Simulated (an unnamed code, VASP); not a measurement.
**Two plane-wave programs on C**

```
C
1.0
     1.23317    0.71197    3.62591
    -1.23317    0.71197    3.62591
     0.00000   -1.42394    3.62591
C
3
Cartesian
  0.0000 0.0000 0.0000
  0.0000 0.0000 2.7238
  0.0000 0.0000 8.1539
```

Alike in both runs: task relaxation of cell and atoms; functional PBEsol; k mesh 21 × 21 × 21; occupations gaussian, width 0.1 eV; no spin polarisation.

```csv
,VASP,unnamed code
version,VASP 6.6.1,unnamed code
potentials or method,"VASP PAW PBE potentials, release 64 (C)","scalar-relativistic, plane waves, PAW"
plane-wave cutoff (eV),600,420
valence electrons in the cell,12,12
```

```csv
,VASP,unnamed code,unnamed code less VASP
"gap on the k mesh at the Fermi level, each at its own relaxed structure (eV)",none,none,-
relaxed volume (Å³/atom),6.35,6.35,+0.001
relaxed length of the cell vector where the two differ most in proportion (Å),3.892,3.893,+0.0005
```

VASP's potentials were made for PBE, not for PBEsol. A gap of «none» marks a metal or a gap that the smearing closes.
